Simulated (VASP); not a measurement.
# ZnCd2Te3 (P6/mmm) in VASP: further runs

The runs below take ZnCd2Te3 through single point, relaxation of cell and atoms, with PBEsol, r2SCAN+rVV10.

Program: VASP 6.6.1. These are calculated values, not measurements. Logs are shortened: lines on timing, memory, paths and dates and some standing lists are left out, and cuts for length are marked.

### Step 1. The cell of the first run

Symmetry: P6/mmm, No. 191, hexagonal system. Conventional cell: a = 7.047 Å, b = 7.047 Å, c = 4.346 Å, α = 90.00°, β = 90.00°, γ = 120.00°. Within 5.3 Å of Zn (site symmetry 6/mmm) lie 6 Cd at 4.07 Å and 12 Te at 4.14 Å and 2 Zn at 4.35 Å. Cd (site symmetry -6m2) has 6 Te at 2.98 Å within 3.9 Å. Te (site symmetry mmm) has 4 Cd at 2.98 Å and 4 Te at 3.52 Å within 3.9 Å.

### Step 2. Single point, PBEsol

The input, INCAR:

```
PREC = Accurate
ENCUT = 500
EDIFF = 1E-6
ISMEAR = -1
SIGMA = 0.03
LREAL = False
LASPH = True
NELM = 120
ALGO = Normal
ISIF = 2
LWAVE = False
LCHARG = False
GGA = PS
NBANDS = 36
GGA_COMPAT = False
```

The input, KPOINTS:

```
regular mesh
0
Gamma
  6 6 6
```

The input, POSCAR:

```
ZnCd2Te3
1.0
    7.0471668432      0.0000000028      0.0000000000
   -3.5235834240      6.1030255095      0.0000000000
    0.0000000000      0.0000000000      4.3458375848
Zn Cd Te
1 2 3
Direct
    0.0000000000      0.0000000000      0.0000000000
    0.3333333333      0.6666666667      0.0000000000
    0.6666666667      0.3333333333      0.0000000000
    0.5000000000      0.0000000000      0.5000000000
    0.0000000000      0.5000000000      0.5000000000
    0.5000000000      0.5000000000      0.5000000000
```

Potentials or basis: VASP PAW PBE potentials, release 64 (Zn, Cd, Te).

On the command line:

```sh
> cat potpaw_PBE.64/Zn/POTCAR potpaw_PBE.64/Cd/POTCAR potpaw_PBE.64/Te/POTCAR > POTCAR
> mpirun -np 1 vasp_std > vasp.out
```

OUTCAR:

```text
PREC = Accurate
   ENCUT = 500
   EDIFF = 1E-6
   ISMEAR = -1
   LREAL = False
   LASPH = True
   NELM = 120
   ISIF = 2
   GGA = PS

 ion  position               nearest neighbor table
   1  0.000  0.000  0.000-
   2  0.333  0.667  0.000-   4 2.98   4 2.98   5 2.98   5 2.98   6 2.98   6 2.98
   3  0.667  0.333  0.000-   4 2.98   4 2.98   5 2.98   5 2.98   6 2.98   6 2.98
   4  0.500  0.000  0.500-   2 2.98   3 2.98   2 2.98   3 2.98   6 3.52   6 3.52   5 3.52   5 3.52

   5  0.000  0.500  0.500-   2 2.98   3 2.98   2 2.98   3 2.98   4 3.52   4 3.52   6 3.52   6 3.52

   6  0.500  0.500  0.500-   2 2.98   3 2.98   2 2.98   3 2.98   4 3.52   4 3.52   5 3.52   5 3.52

  LATTYP: Found a hexagonal cell.
 ALAT       =     7.0471668432
 C/A-ratio  =     0.6166786854

  Lattice vectors:

 A1 = (   7.0471668432,   0.0000000028,   0.0000000000)
 A2 = (  -3.5235834240,   6.1030255095,   0.0000000000)
 A3 = (   0.0000000000,   0.0000000000,   4.3458375848)

Analysis of symmetry for initial positions (statically):
=====================================================================
 Subroutine PRICEL returns:
 Original cell was already a primitive cell.

 Routine SETGRP: Setting up the symmetry group for a
 hexagonal supercell.

 Subroutine GETGRP returns: Found 24 space group operations
 (whereof 24 operations were pure point group operations)
 out of a pool of 24 trial point group operations.

The static configuration has the point symmetry D_6h.

Analysis of symmetry for dynamics (positions and initial velocities):
=====================================================================
 Subroutine PRICEL returns:
 Original cell was already a primitive cell.

 Routine SETGRP: Setting up the symmetry group for a
 hexagonal supercell.

 Subroutine GETGRP returns: Found 24 space group operations
 (whereof 24 operations were pure point group operations)
 out of a pool of 24 trial point group operations.

The dynamic configuration has the point symmetry D_6h.

 Subroutine INISYM returns: Found 24 space group operations
 (whereof 24 operations are pure point group operations),
 and found     1 'primitive' translations

----------------------------------------------------------------------------------------

                                     Primitive cell

  volume of cell :     186.9103

  direct lattice vectors                    reciprocal lattice vectors
     7.047166843  0.000000003  0.000000000     0.141900997  0.081926579  0.000000000
    -3.523583424  6.103025510  0.000000000    -0.000000000  0.163853157  0.000000000
     0.000000000  0.000000000  4.345837585     0.000000000  0.000000000  0.230105240

  length of vectors
     7.047166843  7.047166843  4.345837585     0.163853157  0.163853157  0.230105240

  position of ions in fractional coordinates (direct lattice)
     0.000000000  0.000000000  0.000000000
     0.333333333  0.666666667  0.000000000
     0.666666667  0.333333333  0.000000000
     0.500000000  0.000000000  0.500000000
     1.000000000  0.500000000  0.500000000
     0.500000000  0.500000000  0.500000000

  ion indices of the primitive-cell ions
   primitive index   ion index
                 1           1
                 2           2
                 3           3
                 4           4
                 5           5
                 6           6

----------------------------------------------------------------------------------------

 KPOINTS: regular mesh

Automatic generation of k-mesh.
 Grid dimensions read from file:
 generate k-points for:    6    6    6

 Generating k-lattice:

  Cartesian coordinates                     Fractional coordinates (reciprocal lattice)
     0.023650166  0.013654430  0.000000000     0.166666667 -0.000000000  0.000000000
    -0.000000000  0.027308860  0.000000000     0.000000000  0.166666667  0.000000000
     0.000000000  0.000000000  0.038350873     0.000000000  0.000000000  0.166666667

  Length of vectors
     0.027308860  0.027308860  0.038350873

  Shift w.r.t. Gamma in fractional coordinates (k-lattice)
     0.000000000  0.000000000  0.000000000

 Subroutine IBZKPT returns following result:
 ===========================================

 Found     28 irreducible k-points:

 Following reciprocal coordinates:
            Coordinates               Weight
  0.000000  0.000000  0.000000      1.000000
  0.166667  0.000000  0.000000      6.000000
  0.333333  0.000000  0.000000      6.000000
  0.500000  0.000000  0.000000      3.000000
  0.166667  0.166667  0.000000      6.000000
  0.333333  0.166667  0.000000     12.000000
[... 16 lines left out ...]
  0.166667  0.000000  0.500000      6.000000
  0.333333  0.000000  0.500000      6.000000
 [... further k-points ...]
   k-points           NKPTS =     28   k-points in BZ     NKDIM =     28   number of bands    NBANDS=     36
   number of dos      NEDOS =    301   number of ions     NIONS =      6
   total plane-waves  NPLWV =  93312
   dimension x,y,z NGX =    54 NGY =   54 NGZ =   32
   dimension x,y,z NGXF=   108 NGYF=  108 NGZF=   64
   ions per type =               1   2   3
   NGX,Y,Z   is equivalent  to a cutoff of  12.74, 12.74, 12.24 a.u.
   NGXF,Y,Z  is equivalent  to a cutoff of  25.48, 25.48, 24.48 a.u.
 SYSTEM =  unknown system
   PREC   = accura    normal or accurate (medium, high low for compatibility)
   ISTART =      0    job   : 0-new  1-cont  2-samecut
   ICHARG =      2    charge: 1-file 2-atom 10-const
   ISPIN  =      1    spin polarized calculation?
   LNONCOLLINEAR =      F non collinear calculations
   LSORBIT =      F    spin-orbit coupling
   LASPH  =      T    aspherical Exc in radial PAW
   ENCUT  =  500.0 eV  36.75 Ry    6.06 a.u.  12.85 12.85  7.92*2*pi/ulx,y,z
   NELM   =    120;   NELMIN=  2; NELMDL= -5     # of ELM steps
   EDIFF  = 0.1E-05   stopping-criterion for ELM
   LREAL  =      F    real-space projection
[... 7 lines left out ...]
   TEBEG  =    0.0;   TEEND  =   0.0 temperature during run
   PSTRESS=    0.0 pullay stress
   NELECT =      54.0000    total number of electrons
   NUPDOWN=      -1.0000    fix difference up-down
   EMIN   =  10.00;   EMAX   =-10.00  energy-range for DOS
   EFERMI =   0.00;   METHOD = LEGACY
   ISMEAR =    -1;   SIGMA  =   0.03  broadening in eV -4-tet -1-fermi 0-gaus
   EFERMI_NEDOS =   21; number of points for ismear=-14 and -15
   IALGO  =     38    algorithm
   IMIX   =      4    mixing-type and parameters
     AMIX     =   0.40;   BMIX     =  1.00
     AMIX_MAG =   1.60;   BMIX_MAG =  1.00
  volume/ion in A,a.u.               =      31.15       210.22
  Fermi-wavevector in a.u.,A,eV,Ry     =   1.082252  2.045159 15.936083  1.171269
  Thomas-Fermi vector in A             =   2.218289
   LORBIT       =      0    0 simple, 1 ext, 2 COOP (PROOUT), +10 PAW based schemes
   GGA     = PS    functional components
   LHFCALC =     F    Hartree Fock is set to
   AEXX    =    0.0000 exact exchange contribution
   IVDW    =     0    specifies the selected vdW correction
   LEPSILON=     F    determine dielectric tensor
   LRPA    =     F    only Hartree local field effects (RPA)
 non-spin polarized calculation
  energy-cutoff  :      500.00
  volume of cell :      186.91
 maximum number of plane-waves:      4773
 NGX is ok and might be reduce to    54
   NGX = 25   NGY = 25   NGZ = 15

 number of electron      53.9999967 magnetization

 Free energy of the ion-electron system (eV)
  ---------------------------------------------------
  ext. energy  EPLUGINS =         0.00000000
  ---------------------------------------------------
  free energy    TOTEN  =       -12.85316427 eV

  energy without entropy =      -12.84429601  energy(sigma->0) =      -12.84873014

 E-fermi :   3.2121     XC(G=0):  -9.2226

 val. band max:        3.1737576400   @ k =   0.1667   0.0000   0.0000
 cond. band min:       3.2555745677   @ k =   0.3333   0.1667   0.5000
 fundamental gap:      0.0818169277
 Fermi energy:         3.2120823439

 k-point     1 :       0.0000    0.0000    0.0000
  band No.  band energies     occupation
      1      -9.3768      2.00000
      2      -7.6098      2.00000
      3      -7.6098      2.00000
      4      -5.9287      2.00000
      5      -5.7539      2.00000
      6      -5.7539      2.00000
[... 28 lines left out ...]
     35       7.4193      0.00000
     36       8.3257      0.00000

 k-point     2 :       0.1667    0.0000    0.0000
  band No.  band energies     occupation
      1      -9.3066      2.00000
      2      -7.7908      2.00000
      3      -7.6144      2.00000
      4      -5.8714      2.00000
      5      -5.7548      2.00000
      6      -5.7454      2.00000
[... 28 lines left out ...]
     35       7.7056      0.00000
     36       8.8355      0.00000

 k-point     3 :       0.3333    0.0000    0.0000
  band No.  band energies     occupation
      1      -9.1140      2.00000
      2      -8.1699      2.00000
      3      -7.6235      2.00000
      4      -5.7817      2.00000
      5      -5.7565      2.00000
      6      -5.7234      2.00000
[... 28 lines left out ...]
     35       8.1894      0.00000
     36       8.5639      0.00000
[... 742 lines left out ...]
 k-point    23 :       0.1667    0.0000    0.5000
  band No.  band energies     occupation
      1      -8.7616      2.00000
      2      -7.8017      2.00000
      3      -7.7331      2.00000
      4      -5.7498      2.00000
      5      -5.7336      2.00000
      6      -5.6108      2.00000
[... 28 lines left out ...]
     35       8.8682      0.00000
     36       9.6055      0.00000

 k-point    24 :       0.3333    0.0000    0.5000
  band No.  band energies     occupation
      1      -8.6121      2.00000
      2      -7.9920      2.00000
      3      -7.7466      2.00000
      4      -5.7378      2.00000
      5      -5.6681      2.00000
      6      -5.6225      2.00000
[... 28 lines left out ...]
     35       8.9322      0.00000
     36       9.3212      0.00000

 [... further k-points ...]

------------------------ aborting loop because EDIFF is reached ----------------------------------------

  FORCE on cell =-STRESS in cart. coord.  units (eV):
  Direction    XX          YY          ZZ          XY          YZ          ZX
  --------------------------------------------------------------------------------------
  -------------------------------------------------------------------------------------
  Total        0.1186945      0.1186945      0.2626061      0.0000000      0.0000000      0.0000000
  in kB        1.0174382      1.0174382      2.2510348      0.0000000      0.0000000      0.0000000
  external PRESSURE =       1.4286371 kB  Pullay stress =       0.0000000 kB

 VOLUME and BASIS-vectors are now :
 -----------------------------------------------------------------------------
  energy-cutoff  :      500.00
  volume of cell :      186.91
      direct lattice vectors                 reciprocal lattice vectors
     7.047166843  0.000000003  0.000000000     0.141900997  0.081926579  0.000000000
    -3.523583424  6.103025510  0.000000000    -0.000000000  0.163853157  0.000000000
     0.000000000  0.000000000  4.345837585     0.000000000  0.000000000  0.230105240

 POSITION                                       TOTAL-FORCE (eV/Angst)
 -----------------------------------------------------------------------------------
      0.00000      0.00000      0.00000        -0.000000     -0.000000     -0.000000
     -0.00000      4.06868      0.00000        -0.000000      0.000000      0.000000
      3.52358      2.03434      0.00000         0.000000     -0.000000     -0.000000
      3.52358      0.00000      2.17292        -0.000000     -0.000000     -0.000000
     -1.76179      3.05151      2.17292        -0.000000     -0.000000     -0.000000
      1.76179      3.05151      2.17292        -0.000000     -0.000000     -0.000000
 -----------------------------------------------------------------------------------
    total drift:                               -0.000000      0.000000     -0.000000

  FREE ENERGIE OF THE ION-ELECTRON SYSTEM (eV)
  ---------------------------------------------------
  free  energy   TOTEN  =       -12.8531642680 eV

  energy  without entropy=      -12.8442960087  energy(sigma->0) =      -12.84873014
```

It took 3.1 min on 1 thread of Oxide Virtual Turin-like, shared host; peak memory 0.36 GiB.

What came out:

- Free energy: -12.8532 eV
- Pressure: 0.1 GPa
- Band gap on the k mesh: zero (bands 27 and 28 overlap by 1.14 eV)

Stress tensor (GPa, compression positive):
```
0.10 0.00 0.00
0.00 0.10 0.00
0.00 0.00 0.23
```

Caveat: the PAW data sets were made with another functional, which shifts forces and pressure a little; spin-orbit coupling is left out, which moves the levels of the heavy elements.

### Step 3. Single point, r2SCAN+rVV10

This run uses another cell than the first one, of 32.25 Å³/atom.

Edit POSCAR of step 2 so:

```diff
@@ -2,5 +2,5 @@
 1.0
-    7.0471668432      0.0000000028      0.0000000000
-   -3.5235834240      6.1030255095      0.0000000000
-    0.0000000000      0.0000000000      4.3458375848
+    7.2190377439      0.0000000029      0.0000000000
+   -3.6095188744      6.2518700757      0.0000000000
+    0.0000000000      0.0000000000      4.2876299312
 Zn Cd Te
```

The input, INCAR.step1:

```
SYSTEM = ZnCd2Te3
PREC = Accurate
ENCUT = 550
ISMEAR = -1
SIGMA = 0.03
LREAL = .False.
LASPH = .True.
NELM = 120
NBANDS = 36
GGA = PE
ALGO = Normal
EDIFF = 1E-5
LWAVE = .True.
LCHARG = .False.
GGA_COMPAT = .False.
```

The input, INCAR.step2:

```
SYSTEM = ZnCd2Te3
PREC = Accurate
ENCUT = 550
EDIFF = 1E-6
ISMEAR = -1
SIGMA = 0.03
LREAL = .False.
LASPH = .True.
NELM = 120
ALGO = Normal
ISIF = 2
LWAVE = .False.
LCHARG = .False.
METAGGA = R2SCAN
LMIXTAU = .True.
LUSE_VDW = .True.
IVDW_NL = 2
BPARAM = 11.95
CPARAM = 0.0093
NBANDS = 36
ISTART = 1
GGA_COMPAT = .False.
```

The input, KPOINTS:

```
regular mesh
0
Gamma
  6 6 6
  0 0 0
```

Potentials or basis: VASP PAW PBE potentials, release 64 (Zn, Cd, Te).

On the command line:

```sh
> cat potpaw_PBE.64/Zn/POTCAR potpaw_PBE.64/Cd/POTCAR potpaw_PBE.64/Te/POTCAR > POTCAR
> cp INCAR.step1 INCAR
> mpirun -np 1 vasp_std > vasp.out
> cp INCAR.step2 INCAR
> mpirun -np 1 vasp_std > vasp.out
```

It took 19 min on 1 thread of Oxide Virtual Turin-like, shared host; peak memory 0.87 GiB.

Results (log left out):

```yaml
Free_energy: -122.1912 eV
Pressure: 0.3 GPa
Band_gap_on_the_k_mesh: zero (bands 27 and 28 overlap by 1.04 eV)
```

Stress tensor (GPa, compression positive):
```
0.23 0.00 0.00
0.00 0.23 0.00
0.00 0.00 0.35
```

Levels at points of the mesh, in eV from the Fermi level:
```tsv
k point	band 23	band 24	band 25	band 26	band 27	band 28	band 29	band 30	band 31	band 32
(0.00, 0.00, 0.00)	-1.86	-0.33	-0.33	-0.06	0.37	0.37	0.37	3.53	3.77	3.77
(0.50, 0.00, 0.00)	-2.11	-1.91	-1.41	-0.38	-0.33	0.44	1.03	2.12	3.38	3.50
(0.00, 0.00, 0.50)	-2.54	-2.54	-2.00	-0.75	0.68	1.06	1.06	1.83	1.83	2.20
(0.50, 0.00, 0.50)	-2.15	-2.01	-1.38	-1.25	-1.12	0.47	0.98	1.99	3.41	3.47
```

Caveat: the PAW data sets were made with another functional, which shifts forces and pressure a little; spin-orbit coupling is left out, which moves the levels of the heavy elements.

### Step 4. Relaxation of cell and atoms, PBEsol

This run uses another cell than the first one, of 30.19 Å³/atom.

The input, INCAR:

```
SYSTEM = ZnCd2Te3
PREC = Accurate
ENCUT = 500
EDIFF = 1E-7
ISMEAR = -1
SIGMA = 0.03
LREAL = .FALSE.
LASPH = .TRUE.
NELM = 120
ALGO = Normal
ISIF = 3
LWAVE = .FALSE.
LCHARG = .FALSE.
GGA = PS
IBRION = 2
NSW = 100
EDIFFG = -0.01
GGA_COMPAT = .FALSE.
NELMIN = 4
```

The input, KPOINTS:

```
regular mesh
0
G
  6 6 6
  0 0 0
```

The input, POSCAR:

```
ZnCd2Te3
1.0
    7.2367898500      0.0000000000      0.0000000000
   -3.6183949300      6.2672438500      0.0000000000
    0.0000000000      0.0000000000      3.9935771300
Zn Cd Te
1 2 3
Direct
    0.0000000000      0.0000000000      0.0000000000
    0.3333333300      0.6666666700      0.0000000000
    0.6666666700      0.3333333300      0.0000000000
    0.5000000000      0.0000000000      0.5000000000
    0.0000000000      0.5000000000      0.5000000000
    0.5000000000      0.5000000000      0.5000000000
```

On the command line:

```sh
> cat potpaw_PBE.64/Zn/POTCAR potpaw_PBE.64/Cd/POTCAR potpaw_PBE.64/Te/POTCAR > POTCAR
> mpirun -np 1 vasp_std > vasp.out
```

Run time: 19 min. Hardware: 1 thread of Oxide Virtual Turin-like, shared host; peak memory 0.36 GiB.

It converged, with:

```
Free energy                           : -12.8506 eV
Relaxed volume                        : 31.24 Å³/atom
Relaxed cell                          : a = 7.052 Å, b = 7.052 Å, c = 4.352 Å, α = 90.00°, β = 90.00°, γ = 120.00°
Space group after relaxing (to 0.1 Å) : P6/mmm (No. 191)
Energy gained by relaxing             : 24.6 meV/atom
Ionic steps                           : 13
Pressure after relaxing               : 0.0 GPa
Band gap on the k mesh                : zero (bands 27 and 28 overlap by 1.14 eV)
```

Step by step:
```tsv
step	energy change (eV)	largest force (eV/Å)	pressure (GPa)	volume (Å³)
1	0.0000	0.0000	2.35	181.13
2	-0.0727	0.0000	-0.45	192.96
3	-0.0752	0.0000	-0.07	191.04
4	-0.0772	0.0000	-0.06	190.78
5	-0.0834	0.0000	0.05	190.00
6	-0.1113	0.0000	0.29	188.35
7	-0.1430	0.0000	0.53	184.78
8	-0.1440	0.0000	0.49	185.27
9	-0.1454	0.0000	0.34	185.66
10	-0.1456	0.0000	0.25	185.94
11	-0.1462	0.0000	0.19	186.24
12	-0.1472	0.0000	0.04	187.14
13	-0.1473	0.0000	-0.01	187.45
```

Final structure:
```xyz
6
Lattice="7.0523 0.0000 0.0000 -3.5262 6.1075 0.0000 0.0000 0.0000 4.3521" Properties=species:S:1:pos:R:3 pbc="T T T"
Zn   -3.5262    6.1075    0.0000
Cd    0.0000    4.0717    0.0000
Cd    3.5262    2.0358    0.0000
Te    0.0000    6.1075    2.1761
Te   -1.7631    3.0537    2.1761
Te    1.7631    3.0537    2.1761
```

Levels at points of the mesh, in eV from the Fermi level:
| k point | band 24 | band 25 | band 26 | band 27 | band 28 | band 29 | band 30 | band 31 |
| --- | --- | --- | --- | --- | --- | --- | --- | --- |
| (0.00, 0.00, 0.00) | -0.66 | -0.40 | -0.40 | 0.46 | 0.51 | 0.51 | 2.87 | 3.05 |
| (0.50, 0.00, 0.00) | -2.00 | -1.61 | -0.42 | -0.41 | 0.31 | 0.56 | 1.38 | 2.79 |
| (0.00, 0.00, 0.50) | -2.70 | -2.30 | -0.90 | 0.73 | 1.15 | 1.15 | 1.37 | 1.37 |
| (0.50, 0.00, 0.50) | -2.16 | -1.50 | -1.49 | -1.21 | 0.34 | 1.06 | 1.78 | 3.02 |

Caveat: the PAW data sets were made with another functional, which shifts forces and pressure a little; spin-orbit coupling is left out, which moves the levels of the heavy elements.

### Step 5. The runs side by side

| task | level | cell | cutoff (eV) | gap on the mesh (eV) | pressure (GPa) |
| --- | --- | --- | --- | --- | --- |
| single point | PBEsol | a = 7.047, b = 7.047, c = 4.346 Å, angles 90.0, 90.0, 120.0°, 6 atoms | 500 | none | 0.1 |
| single point | r2SCAN+rVV10 | a = 7.219, b = 7.219, c = 4.288 Å, angles 90.0, 90.0, 120.0°, 6 atoms | 550 | none | 0.3 |
| relaxation of cell and atoms | PBEsol | relaxed from a = 7.237, b = 7.237, c = 3.994 Å, angles 90.0, 90.0, 120.0°, 6 atoms | 500 | none | 0.0 |

Alike in all rows: potentials or basis VASP PAW PBE potentials, release 64 (Zn, Cd, Te); no spin polarisation; k mesh 6 × 6 × 6; smearing fermi-dirac 0.03 eV.

Caveats: the PAW data sets were made with another functional, which shifts forces and pressure a little; spin-orbit coupling is left out, which moves the levels of the heavy elements.

Absolute energies hang on the potentials; compare differences alone.

The gap in the log of VASP goes by the Fermi energy; the results here count the filled bands.